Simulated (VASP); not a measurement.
# VO2 (P4_2/mnm) in VASP: settings compared

The runs below take VO2 through single point, with BLYP+D3(BJ), RPBE.

All numbers are computed with VASP 6.6.1; they aren't measurements. Logs are shortened: lines on timing, memory, paths and dates and some standing lists are left out, and cuts for length are marked.

### 1 The cell of the first run

The structure is tetragonal, space group P4_2/mnm (No. 136). Conventional cell: a = 4.507 Å, b = 4.507 Å, c = 3.044 Å, α = 90.00°, β = 90.00°, γ = 90.00°. Within 2.5 Å of V (site symmetry mmm) lie 6 O at 1.91 to 1.99 Å. O (site symmetry m2m) has 3 V at 1.91 to 1.99 Å and 1 O at 2.55 Å within 2.6 Å.

### 2 Single point, BLYP+D3(BJ), collinear spin, ferromagnetic start

File INCAR:

```
PREC = Accurate
ENCUT = 600
EDIFF = 1E-6
ISMEAR = -1
SIGMA = 0.05
LREAL = F
LASPH = T
NELM = 200
ALGO = Normal
ISIF = 2
LWAVE = F
LCHARG = T
ISPIN = 2
MAGMOM = 2 2 0 0 0 0
LORBIT = 11
LMAXMIX = 4
GGA = B5
ALDAX = 1.0
AGGAX = 1.0
AGGAC = 1.0
ALDAC = 0.0
IVDW = 12
VDW_S6 = 1.0
VDW_S8 = 2.6996
VDW_A1 = 0.4298
VDW_A2 = 4.2359
LELF = T
LVHAR = T
NBANDS = 38
GGA_COMPAT = F
```

File KPOINTS:

```
Automatic mesh
0
Gamma
  6 6 9
```

File POSCAR:

```
VO2
1.0
    4.5072020454      0.0000000000      0.0000000000
    0.0000000000      4.5072020454      0.0000000000
    0.0000000000      0.0000000000      3.0444500000
V O
2 4
Direct
    0.5000000000      0.5000000000      0.5000000000
    0.0000000000      0.0000000000      0.0000000000
    0.2003580000      0.7996420000      0.5000000000
    0.7996420000      0.2003580000      0.5000000000
    0.7003580000      0.7003580000      0.0000000000
    0.2996420000      0.2996420000      0.0000000000
```

Potentials or basis: VASP PAW PBE potentials, release 64 (V_sv, O).

Run with:

```
$ cat potpaw_PBE.64/V_sv/POTCAR potpaw_PBE.64/O/POTCAR > POTCAR
$ mpirun -np 1 vasp_std > vasp.out
```

OUTCAR:

```text
PREC = Accurate
   ENCUT = 600
   EDIFF = 1E-6
   ISMEAR = -1
   LREAL = F
   LASPH = T
   NELM = 200
   ISIF = 2
   ISPIN = 2
   LORBIT = 11
   GGA = B5
   IVDW = 12
 IVDW          = 12

 ion  position               nearest neighbor table
   1  0.500  0.500  0.500-   3 1.91   4 1.91   5 1.99   6 1.99   5 1.99   6 1.99
   2  0.000  0.000  0.000-   5 1.91   6 1.91   3 1.99   4 1.99   3 1.99   4 1.99
   3  0.200  0.800  0.500-   1 1.91   2 1.99   2 1.99
   4  0.800  0.200  0.500-   1 1.91   2 1.99   2 1.99
   5  0.700  0.700  0.000-   2 1.91   1 1.99   1 1.99
   6  0.300  0.300  0.000-   2 1.91   1 1.99   1 1.99

  LATTYP: Found a simple tetragonal cell.
 ALAT       =     4.5072020454
 C/A-ratio  =     0.6754633960

  Lattice vectors:

 A1 = (   4.5072020454,   0.0000000000,   0.0000000000)
 A2 = (   0.0000000000,   4.5072020454,   0.0000000000)
 A3 = (   0.0000000000,   0.0000000000,   3.0444500000)

Analysis of symmetry for initial positions (statically):
=====================================================================
 Subroutine PRICEL returns:
 Original cell was already a primitive cell.

 Routine SETGRP: Setting up the symmetry group for a
 simple tetragonal supercell.

 Subroutine GETGRP returns: Found 16 space group operations
 (whereof  8 operations were pure point group operations)
 out of a pool of 16 trial point group operations.

The static configuration has the point symmetry D_2h.
 The point group associated with its full space group is D_4h.

Analysis of symmetry for dynamics (positions and initial velocities):
=====================================================================
 Subroutine PRICEL returns:
 Original cell was already a primitive cell.

 Routine SETGRP: Setting up the symmetry group for a
 simple tetragonal supercell.

 Subroutine GETGRP returns: Found 16 space group operations
 (whereof  8 operations were pure point group operations)
 out of a pool of 16 trial point group operations.

The dynamic configuration has the point symmetry D_2h.
 The point group associated with its full space group is D_4h.

Analysis of structural, dynamic, and magnetic symmetry:
=====================================================================
 Subroutine PRICEL returns:
 Original cell was already a primitive cell.

 Routine SETGRP: Setting up the symmetry group for a
 simple tetragonal supercell.

 Subroutine GETGRP returns: Found 16 space group operations
 (whereof  8 operations were pure point group operations)
 out of a pool of 16 trial point group operations.

The overall configuration has the point symmetry D_2h.
 The point group associated with its full space group is D_4h.

 Subroutine INISYM returns: Found 16 space group operations
 (whereof  8 operations are pure point group operations),
 and found     1 'primitive' translations

----------------------------------------------------------------------------------------

                                     Primitive cell

  volume of cell :      61.8476

  direct lattice vectors                    reciprocal lattice vectors
     4.507202045  0.000000000  0.000000000     0.221867134  0.000000000  0.000000000
     0.000000000  4.507202045  0.000000000     0.000000000  0.221867134  0.000000000
     0.000000000  0.000000000  3.044450000     0.000000000  0.000000000  0.328466554

  length of vectors
     4.507202045  4.507202045  3.044450000     0.221867134  0.221867134  0.328466554

  position of ions in fractional coordinates (direct lattice)
     0.500000000  0.500000000  0.500000000
     0.000000000  0.000000000  0.000000000
     0.200358000  0.799642000  0.500000000
     0.799642000  0.200358000  0.500000000
     0.700358000  0.700358000  0.000000000
     0.299642000  0.299642000  0.000000000

  ion indices of the primitive-cell ions
   primitive index   ion index
                 1           1
                 2           2
                 3           3
                 4           4
                 5           5
                 6           6

[... 28 lines left out ...]
  0.000000  0.000000  0.000000      1.000000
  0.166667  0.000000  0.000000      4.000000
  0.333333  0.000000  0.000000      4.000000
  0.500000  0.000000  0.000000      2.000000
  0.166667  0.166667  0.000000      4.000000
  0.333333  0.166667  0.000000      8.000000
[... 16 lines left out ...]
  0.333333  0.000000  0.222222      8.000000
  0.500000  0.000000  0.222222      4.000000
 [... further k-points ...]
   k-points           NKPTS =     50   k-points in BZ     NKDIM =     50   number of bands    NBANDS=     38
   number of dos      NEDOS =    301   number of ions     NIONS =      6
   total plane-waves  NPLWV =  31104
   dimension x,y,z NGX =    36 NGY =   36 NGZ =   24
   dimension x,y,z NGXF=    72 NGYF=   72 NGZF=   48
   ions per type =               2   4
   NGX,Y,Z   is equivalent  to a cutoff of  13.28, 13.28, 13.11 a.u.
   NGXF,Y,Z  is equivalent  to a cutoff of  26.56, 26.56, 26.21 a.u.
 SYSTEM =  unknown system
   PREC   = accura    normal or accurate (medium, high low for compatibility)
   ISTART =      0    job   : 0-new  1-cont  2-samecut
   ICHARG =      2    charge: 1-file 2-atom 10-const
   ISPIN  =      2    spin polarized calculation?
   LNONCOLLINEAR =      F non collinear calculations
   LSORBIT =      F    spin-orbit coupling
   LASPH  =      T    aspherical Exc in radial PAW
   ENCUT  =  600.0 eV  44.10 Ry    6.64 a.u.   9.00  9.00  6.08*2*pi/ulx,y,z
   NELM   =    200;   NELMIN=  2; NELMDL= -5     # of ELM steps
   EDIFF  = 0.1E-05   stopping-criterion for ELM
   LREAL  =      F    real-space projection
   EDIFFG = 0.1E-04   stopping-criterion for IOM
   NSW    =      0    number of steps for IOM
   IBRION =     -1    ionic relax: 0-MD 1-quasi-New 2-CG
   NFREE  =      0    steps in history (QN), initial steepest desc. (CG)
   ISIF   =      2    stress and relaxation
   ISYM   =      2    0-nonsym 1-usesym 2-fastsym
   POTIM  = 0.5000    time-step for ionic-motion
   TEBEG  =    0.0;   TEEND  =   0.0 temperature during run
   PSTRESS=    0.0 pullay stress
   NELECT =      50.0000    total number of electrons
   NUPDOWN=      -1.0000    fix difference up-down
   EMIN   =  10.00;   EMAX   =-10.00  energy-range for DOS
   EFERMI =   0.00;   METHOD = LEGACY
   ISMEAR =    -1;   SIGMA  =   0.05  broadening in eV -4-tet -1-fermi 0-gaus
   EFERMI_NEDOS =   21; number of points for ismear=-14 and -15
   IALGO  =     38    algorithm
   IMIX   =      4    mixing-type and parameters
     AMIX     =   0.40;   BMIX     =  1.00
     AMIX_MAG =   1.60;   BMIX_MAG =  1.00
  volume/ion in A,a.u.               =      10.31        69.56
  Fermi-wavevector in a.u.,A,eV,Ry     =   1.525073  2.881969 31.645064  2.325847
  Thomas-Fermi vector in A             =   2.633293
   LORBIT       =     11    0 simple, 1 ext, 2 COOP (PROOUT), +10 PAW based schemes
   GGA     = B5    functional components
   LHFCALC =     F    Hartree Fock is set to
   AEXX    =    0.0000 exact exchange contribution
   IVDW    =    12    specifies the selected vdW correction
   LEPSILON=     F    determine dielectric tensor
   LRPA    =     F    only Hartree local field effects (RPA)
 spin polarized calculation
  energy-cutoff  :      600.00
  volume of cell :       61.85
 maximum number of plane-waves:      2092
   NGX = 19   NGY = 19   NGZ = 13

 number of electron      49.9999994 magnetization       1.9998377

 Free energy of the ion-electron system (eV)
  ---------------------------------------------------
  ext. energy  EPLUGINS =         0.00000000
  ---------------------------------------------------
  free energy    TOTEN  =       -49.41346004 eV

  energy without entropy =      -49.36636290  energy(sigma->0) =      -49.38991147

 E-fermi :   5.9157     XC(G=0): -11.0691

 val. band max:        5.9145748278   @ k =   0.1667   0.1667   0.4444
 cond. band min:       5.9173091338   @ k =   0.5000   0.3333   0.4444
 fundamental gap:      0.0027343060
 Fermi energy:         5.9157471562

 spin component 1

 k-point     1 :       0.0000    0.0000    0.0000
  band No.  band energies     occupation
      1     -59.8388      1.00000
      2     -59.8303      1.00000
      3     -33.8135      1.00000
      4     -33.8135      1.00000
      5     -33.7643      1.00000
      6     -33.7438      1.00000
[... 949 lines left out ...]
     36      16.0977      0.00000
     37      19.1971      0.00000

 [... further k-points ...]

 spin component 2

 k-point     1 :       0.0000    0.0000    0.0000
  band No.  band energies     occupation
      1     -58.7042      1.00000
      2     -58.6949      1.00000
      3     -32.8172      1.00000
      4     -32.8172      1.00000
      5     -32.6211      1.00000
      6     -32.5985      1.00000
[... 949 lines left out ...]
     36      16.1691      0.00000
     37      19.4383      0.00000

 [... further k-points ...]

 [bands above 37 left out]

------------------------ aborting loop because EDIFF is reached ----------------------------------------

 Edisp (eV)   -2.97145

 E8    (eV) :    -2.0667

  FORCE on cell =-STRESS in cart. coord.  units (eV):
  Direction    XX          YY          ZZ          XY          YZ          ZX
  --------------------------------------------------------------------------------------
  -------------------------------------------------------------------------------------
  Total      -1.77888    -1.77888    -8.01313     0.00000     0.00000     0.00000
  in kB     -46.08244   -46.08244  -207.58217     0.00000     0.00000     0.00000
  external pressure =      -99.92 kB  Pullay stress =        0.00 kB

 VOLUME and BASIS-vectors are now :
 -----------------------------------------------------------------------------
  energy-cutoff  :      600.00
  volume of cell :       61.85
      direct lattice vectors                 reciprocal lattice vectors
     4.507202045  0.000000000  0.000000000     0.221867134  0.000000000  0.000000000
     0.000000000  4.507202045  0.000000000     0.000000000  0.221867134  0.000000000
     0.000000000  0.000000000  3.044450000     0.000000000  0.000000000  0.328466554

 POSITION                                       TOTAL-FORCE (eV/Angst)
 -----------------------------------------------------------------------------------
      2.25360      2.25360      1.52222         0.000000      0.000000      0.000000
      0.00000      0.00000      0.00000         0.000000      0.000000      0.000000
      0.90305      3.60415      1.52222        -0.142581      0.142581      0.000000
      3.60415      0.90305      1.52222         0.142581     -0.142581      0.000000
      3.15666      3.15666      0.00000        -0.142581     -0.142581      0.000000
      1.35055      1.35055      0.00000         0.142581      0.142581      0.000000
 -----------------------------------------------------------------------------------
    total drift:                                0.000000      0.000000      0.000000

  FREE ENERGIE OF THE ION-ELECTRON SYSTEM (eV)
  ---------------------------------------------------
  free  energy   TOTEN  =       -52.3849089836 eV

  energy  without entropy=      -52.3378118432  energy(sigma->0) =      -52.36136041

 total charge

# of ion       s       p       d       tot
------------------------------------------
    1        2.262   6.293   2.838  11.393
    2        2.262   6.293   2.838  11.393
    3        1.561   3.469   0.000   5.030
    4        1.561   3.469   0.000   5.030
    5        1.561   3.469   0.000   5.030
    6        1.561   3.469   0.000   5.030
--------------------------------------------------
tot         10.768  26.463   5.676  42.907

 magnetization (x)

# of ion       s       p       d       tot
------------------------------------------
    1        0.013   0.009   1.047   1.069
    2        0.013   0.009   1.047   1.069
    3       -0.001  -0.057   0.000  -0.059
    4       -0.001  -0.057   0.000  -0.059
    5       -0.001  -0.057   0.000  -0.059
    6       -0.001  -0.057   0.000  -0.059
--------------------------------------------------
tot          0.020  -0.210   2.094   1.904
```

It took 3.5 min on 1 thread of Oxide Virtual Turin-like, shared host; peak memory 0.32 GiB.

What came out:

```
Free energy                                           : -52.3849 eV
Pressure                                              : -10.0 GPa
Largest force                                         : 0.202 eV/Å
Band gap on the k mesh                                : zero (filled and empty bands overlap)
Net moment                                            : 2.00 μB per cell
Site moments                                          : V +1.07; O -0.06 μB
Valence electrons inside the program's atomic spheres : V 11.39; O 5.03
Dispersion energy per atom                            : -0.495 eV
```

Forces in eV/Å, atoms in the order of the input:
```
V    0.000  0.000  0.000
V    0.000  0.000  0.000
O   -0.143  0.143  0.000
O    0.143 -0.143  0.000
O   -0.143 -0.143  0.000
O    0.143  0.143  0.000
```

Caveat: the stress differs along the axes, from -21 to -5 GPa; the PAW data sets were made with another functional, which shifts forces and pressure a little; semilocal functionals often make such compounds metallic where correlation or magnetic order opens a gap, which also shifts bond lengths.

### 3 Single point, BLYP+D3(BJ), collinear spin, ferromagnetic start

This run uses another cell than the first one, of 10.51 Å³/atom.

File INCAR:

```
SYSTEM = VO2
PREC = Accurate ; ENCUT = 600
EDIFF = 1E-6 ; ISMEAR = -1
SIGMA = 0.05 ; LREAL = .False.
LASPH = .True. ; NELM = 200
ALGO = Normal ; ISIF = 2
LWAVE = .False. ; LCHARG = .False.
ISPIN = 2 ; MAGMOM = 2 2 0 0 0 0
LORBIT = 11 ; LMAXMIX = 4
GGA = B5 ; ALDAX = 1.0
AGGAX = 1.0 ; AGGAC = 1.0
ALDAC = 0.0 ; IVDW = 12
VDW_S6 = 1.0 ; VDW_S8 = 2.6996
VDW_A1 = 0.4298 ; VDW_A2 = 4.2359
NBANDS = 38 ; GGA_COMPAT = .False.
```

File KPOINTS:

```
regular mesh
0
Gamma
  6 6 9
  0 0 0
```

POSCAR: that of step 2 with these lines changed.

```diff
@@ -2,5 +2,5 @@
 1.0
-    4.5072020454      0.0000000000      0.0000000000
-    0.0000000000      4.5072020454      0.0000000000
-    0.0000000000      0.0000000000      3.0444500000
+    4.5370519355      0.0000000000      0.0000000000
+    0.0000000000      4.5370519355      0.0000000000
+    0.0000000000      0.0000000000      3.0646125081
 V O
```

Potentials or basis: VASP PAW PBE potentials, release 64 (V_sv, O).

Run with:

```
$ cat potpaw_PBE.64/V_sv/POTCAR potpaw_PBE.64/O/POTCAR > POTCAR
$ mpirun -np 1 vasp_std > vasp.out
```

Run time: 6 min. Hardware: 1 thread of Oxide Virtual Turin-like, shared host; peak memory 0.32 GiB.

The run converged. Its results:

```yaml
Free_energy: -52.2969 eV
Pressure: -13.8 GPa
Largest_force: 0.205 eV/Å
Band_gap_on_the_k_mesh: zero (filled and empty bands overlap)
Net_moment: 2.00 μB per cell
Site_moments: V +1.08; O -0.06 μB
Valence_electrons_inside_the_program's_atomic_spheres: V 11.35; O 5.02
Dispersion_energy_per_atom: -0.485 eV
```

Forces on the atoms (eV/Å):
```
V    0.000  0.000  0.000
V    0.000  0.000  0.000
O   -0.145  0.145  0.000
O    0.145 -0.145  0.000
O   -0.145 -0.145  0.000
O    0.145  0.145  0.000
```

Stress tensor (GPa, compression positive):
```
 -8.72   0.00   0.00
  0.00  -8.72   0.00
  0.00   0.00 -24.09
```

Levels at points of the mesh, in eV from the Fermi level:
Spin up:
```
           k point  band 24  band 25  band 26  band 27  band 28  band 29
(0.00, 0.00, 0.00)    -0.97    -0.75    -0.46    -0.29    -0.28    -0.28
(0.50, 0.00, 0.00)    -1.70    -0.14    -0.14     0.40     0.40     0.93
(0.50, 0.50, 0.00)    -2.28    -0.69    -0.69    -0.25    -0.25     1.31
```
Spin down:
| k point | band 22 | band 23 | band 24 | band 25 | band 26 | band 27 |
| --- | --- | --- | --- | --- | --- | --- |
| (0.00, 0.00, 0.00) | -1.60 | -1.60 | -1.15 | 0.64 | 0.74 | 0.78 |
| (0.50, 0.00, 0.00) | -3.09 | -1.84 | -1.84 | 1.17 | 1.17 | 1.43 |
| (0.50, 0.50, 0.00) | -2.73 | -2.35 | -2.35 | 0.63 | 0.63 | 0.85 |

Caveat: the stress differs along the axes, from -24 to -9 GPa; the PAW data sets were made with another functional, which shifts forces and pressure a little; semilocal functionals often make such compounds metallic where correlation or magnetic order opens a gap, which also shifts bond lengths. With open d or f shells a metallic result of BLYP can be an artefact of self-interaction; +U or a hybrid may open a gap.

### 4 Single point, RPBE, collinear spin, ferromagnetic start

File INCAR:

```
PREC = Accurate
ENCUT = 600
EDIFF = 1E-6
ISMEAR = -1
SIGMA = 0.05
LREAL = False
LASPH = True
NELM = 200
ALGO = Normal
ISIF = 2
LWAVE = False
LCHARG = False
ISPIN = 2
MAGMOM = 2 2 0 0 0 0
LORBIT = 11
LMAXMIX = 4
GGA = RP
NBANDS = 38
GGA_COMPAT = False
```

File KPOINTS:

```
regular mesh
0
Gamma
  6 6 9
```

POSCAR: that of step 3 with these lines changed.

```diff
@@ -2,5 +2,5 @@
 1.0
-    4.5370519355      0.0000000000      0.0000000000
-    0.0000000000      4.5370519355      0.0000000000
-    0.0000000000      0.0000000000      3.0646125081
+    4.5072020454      0.0000000000      0.0000000000
+    0.0000000000      4.5072020454      0.0000000000
+    0.0000000000      0.0000000000      3.0444500000
 V O
```

Run with:

```
$ cat potpaw_PBE.64/V_sv/POTCAR potpaw_PBE.64/O/POTCAR > POTCAR
$ mpirun -np 1 vasp_std > vasp.out
```

Run time: 9.7 min. Hardware: 1 thread of Oxide Virtual Turin-like, shared host; peak memory 0.3 GiB.

Results (log left out):

```yaml
Free_energy: -49.1547 eV
Pressure: -3.1 GPa
Largest_force: 0.219 eV/Å
Band_gap_on_the_k_mesh: zero (filled and empty bands overlap)
Net_moment: 2.00 μB per cell
Site_moments: V +1.10; O -0.08 μB
Valence_electrons_inside_the_program's_atomic_spheres: V 11.39; O 5.04
```

Forces in eV/Å, atoms in the order of the input:
```
V    0.000  0.000  0.000
V    0.000  0.000  0.000
O   -0.155  0.155  0.000
O    0.155 -0.155  0.000
O   -0.155 -0.155  0.000
O    0.155  0.155  0.000
```

Stress tensor (GPa, compression positive):
```
  2.52   0.00   0.00
  0.00   2.52   0.00
  0.00   0.00 -14.20
```

Levels at points of the mesh, in eV from the Fermi level:
Spin up:
```
           k point  band 24  band 25  band 26  band 27  band 28  band 29
(0.00, 0.00, 0.00)    -1.00    -0.79    -0.48    -0.33    -0.31    -0.31
(0.50, 0.00, 0.00)    -1.76    -0.15    -0.15     0.41     0.41     0.94
(0.50, 0.50, 0.00)    -2.32    -0.73    -0.73    -0.28    -0.28     1.34
```
Spin down:
```tsv
k point	band 22	band 23	band 24	band 25	band 26	band 27
(0.00, 0.00, 0.00)	-1.66	-1.66	-1.21	0.75	0.87	0.88
(0.50, 0.00, 0.00)	-3.18	-1.93	-1.93	1.30	1.30	1.58
(0.50, 0.50, 0.00)	-2.81	-2.41	-2.41	0.73	0.73	0.97
```

Caveat: the stress differs along the axes, from -14 to 3 GPa; the PAW data sets were made with another functional, which shifts forces and pressure a little; semilocal functionals often make such compounds metallic where correlation or magnetic order opens a gap, which also shifts bond lengths.

### 5 Summary

| level | cell | gap on the mesh (eV) | pressure (GPa) | moment (μB) | largest force (eV/Å) |
| --- | --- | --- | --- | --- | --- |
| BLYP+D3(BJ) | a = 4.507, b = 4.507, c = 3.044 Å, 6 atoms | none | -10.0 | 2.00 | 0.20 |
| BLYP+D3(BJ) | a = 4.537, b = 4.537, c = 3.065 Å, 6 atoms | none | -13.8 | 2.00 | 0.20 |
| RPBE | a = 4.507, b = 4.507, c = 3.044 Å, 6 atoms | none | -3.1 | 2.00 | 0.22 |

Alike in all rows: task single point; potentials or basis VASP PAW PBE potentials, release 64 (V_sv, O); spin collinear, ferromagnetic start; k mesh 6 × 6 × 9; cutoff (eV) 600; smearing fermi-dirac 0.05 eV.

Caveats: the PAW data sets were made with another functional, which shifts forces and pressure a little; semilocal functionals often make such compounds metallic where correlation or magnetic order opens a gap, which also shifts bond lengths; the stress differs along the axes, from -21 to -5 GPa (at least some runs); the stress differs along the axes, from -24 to -9 GPa (at least some runs); the stress differs along the axes, from -14 to 3 GPa (at least some runs).

Absolute energies hang on the potentials; compare differences alone.
